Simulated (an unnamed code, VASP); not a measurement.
Two plane-wave programs on Y2Si2F

```xyz
5
Lattice="3.7796 0.0000 0.0000 -1.8898 3.2733 0.0000 0.0000 0.0000 7.9655" Properties=species:S:1:pos:R:3 pbc="T T T"
Y     0.0000    0.0000    6.1280
Y     0.0000    0.0000    1.8375
Si    0.0000    2.1822    3.9827
Si    1.8898    1.0911    3.9827
F     0.0000    0.0000    0.0000
```

Alike in both runs: task relaxation of cell and atoms; functional PBE; k mesh 6 × 6 × 2; occupations gaussian, width 0.1 eV; no spin polarisation.

|  | VASP | unnamed code |
| --- | --- | --- |
| version | VASP 6.6.1 | unnamed code |
| potentials or method | VASP PAW PBE potentials, release 64 (Y_sv, Si, F), cutoff 600 eV | scalar-relativistic, plane waves, PAW |
| valence electrons in the cell | 37 | 37 |

|  | VASP | unnamed code | unnamed code less VASP |
| --- | --- | --- | --- |
| gap on the k mesh at the Fermi level, each at its own relaxed structure (eV) | none | none | - |
| relaxed volume (Å³/atom) | 23.56 | 23.61 | +0.052 |
| relaxed cell length with the largest relative difference (Å) | 7.971 | 7.979 | +0.0080 |

A gap of «none» marks a metal or a gap that the smearing closes.

The k mesh is coarse, so the values compare programs but aren't converged. Noted on VASP's run: the volume moved by over 15 %.

Time and hardware:

- unnamed code: 10 s of wall time on 1 thread of an AMD EPYC 9R45 (Zen 5), started by `dft run input.yaml --threads 1 --pin off --max-ram 2560MiB --backend cpu --events-out ev --progress --plain --runs-dir out`.

Each time is that of a single run on a shared host, so it is rough. The unnamed code's time covers its whole relaxation, of 9 steps. The unnamed code was a development build. These times show the scale of the cost.
